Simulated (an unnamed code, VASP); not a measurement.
## CdHgS2 in VASP and in the unnamed code

```
CELL_PARAMETERS angstrom
2.08930 1.20626 6.80258
-2.08930 1.20626 6.80258
0.00000 -2.41252 6.80258
ATOMIC_POSITIONS crystal
Cd 0.00065 0.00065 0.00065
Hg 0.49969 0.49969 0.49969
S 0.37392 0.37392 0.37392
S 0.87574 0.87574 0.87574
```

Alike in both runs: task single point; functional r2SCAN; k mesh 6 × 6 × 6; occupations fermi-dirac, width 0.05 eV; no spin polarisation.

```csv
,VASP,unnamed code
version,VASP 6.6.1,unnamed code
potentials or method,"VASP PAW PBE potentials, release 64 (Cd, Hg, S)",plane waves
plane-wave cutoff (eV),520,500
valence electrons in the cell,36,52
```

|  | VASP | unnamed code | unnamed code less VASP |
| --- | --- | --- | --- |
| pressure (GPa) | 0.3 | 0.0 | -0.28 |

VASP's potentials were made for PBE, not for r2SCAN. With one functional, cell and mesh, what is left measures potentials, basis and numerics. VASP's potentials hold 36 valence electrons a cell and the unnamed code's 52, so a difference there can come from the potentials and not from the codes.

Neither program's run includes spin-orbit coupling.

Run times:

- unnamed code: 3.5 s of wall time on 4 threads of an Intel Xeon 6975P-C (Granite Rapids), started by `dft run input.yaml --threads 4 --pin off --max-ram 3686MiB --backend cpu --events-out ev --progress --plain --runs-dir out`.

Each run was timed once on a host shared with other jobs, which can slow it. A run may also have computed things that aren't shown. The unnamed code was a development build.
